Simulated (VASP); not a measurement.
Here is a VASP 6.6.1 calculation.

Contents of INCAR:

```
  ALGO = Normal
  EDIFF = 1E-7
  EDIFFG = -0.01
  ENCUT = 500
  GGA = CA
  GGA_COMPAT = False
  IBRION = 2
  ISIF = 8
  ISMEAR = -1
  LASPH = True
  LCHARG = False
  LREAL = False
  LWAVE = False
  NELM = 120
  NELMIN = 4
  NSW = 60
  PREC = Accurate
  SIGMA = 0.02
```

File KPOINTS:

```
k-points
0
Gamma
  7 7 7
```

Contents of POSCAR:

```
TiH
1.0
    0.0000000000      2.0896972200      2.0896972200
    2.0896972200      0.0000000000      2.0896972200
    2.0896972200      2.0896972200      0.0000000000
Ti H
1 1
Direct
    0.0000000000      0.0000000000      0.0000000000
    0.5000000000      0.5000000000      0.5000000000
```

Potentials or basis: VASP PAW LDA potentials, release 64 (Ti_sv, H).

Command:

```sh
$ cat potpaw_LDA.64/Ti_sv/POTCAR potpaw_LDA.64/H/POTCAR > POTCAR
$ mpirun -np 1 vasp_std > vasp.out
```

(1) What does it give for the space group after relaxing (to 0.1 Å)?

(2) Estimate the relaxed cell.

(3) What does it give for the band gap on the k mesh?

Results:

(1) Fm-3m (No. 225).

(2) a = 2.900 Å, b = 2.900 Å, c = 2.900 Å, α = 60.00°, β = 60.00°, γ = 60.00°.

(3) zero (an odd number of electrons rules out a gap without spin polarisation).

Caveat: an odd number of electrons without spin polarisation forces a metal; a magnetic or distorted state may lie lower.

Time and hardware: the LDA cell relaxation behind this (2 atoms in its input) needed 11 s (wall time) on one MPI rank of Intel Xeon 8481C. The host was shared with other jobs, which can slow a run.
